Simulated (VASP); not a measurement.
A run of VASP 6.6.1 is set up as follows.

The input INCAR:

```
SYSTEM = ZrSn2S3
  ALGO = Normal
  EDIFF = 1E-6
  EDIFFG = -0.04
  ENCUT = 600
  GGA = PE
  IBRION = 2
  ISIF = 3
  ISMEAR = 0
  LASPH = .TRUE.
  LCHARG = .FALSE.
  LREAL = .FALSE.
  LWAVE = .FALSE.
  NELM = 100
  NSW = 90
  PREC = Accurate
  SIGMA = 0.1
```

File KPOINTS:

```
k-points
0
G
  4 4 4
  0 0 0
```

The input POSCAR:

```
ZrSn2S3
1.0
   -3.2145101700      3.2145101700      7.0042789800
    3.2145101700     -3.2145101700      7.0042789800
    3.2145101700      3.2145101700     -7.0042789800
Zr Sn S
1 2 3
Direct
    0.5000000000      0.5000000000      0.0000000000
    0.7500000000      0.2500000000      0.5000000000
    0.2500000000      0.7500000000      0.5000000000
    0.1884008200      0.1884008200      0.0000000000
    0.8115991800      0.8115991800      0.0000000000
    0.0000000000      0.0000000000      0.0000000000
```

Potentials or basis: VASP PAW PBE potentials, release 64 (Zr_sv, Sn_d, S).

Command:

```sh
$ cat potpaw_PBE.64/Zr_sv/POTCAR potpaw_PBE.64/Sn_d/POTCAR potpaw_PBE.64/S/POTCAR > POTCAR
$ mpirun -np 1 vasp_std > vasp.out
```

(1) Estimate the relaxed volume.

(2) Predict the relaxed cell.

(3) Predict the band gap on the k mesh.

(4) Predict the space group after relaxing (to 0.1 Å).

Answers

(1) 25.94 Å³/atom.

(2) a = 6.219 Å, b = 6.219 Å, c = 6.219 Å, α = 124.91°, β = 124.91°, γ = 81.68°.

(3) zero (bands 29 and 30 overlap by 0.50 eV).

(4) I4/mmm (No. 139).

Caveat: the volume moved by over 15 % at a fixed basis, so the end points are rough; spin-orbit coupling is left out, which moves the levels of the heavy elements.

The PBE cell relaxation behind this (6 atoms in its input) needed 41 min on one MPI rank of Intel Xeon 6975P-C (Granite Rapids). The host was shared with other jobs, which can slow a run.
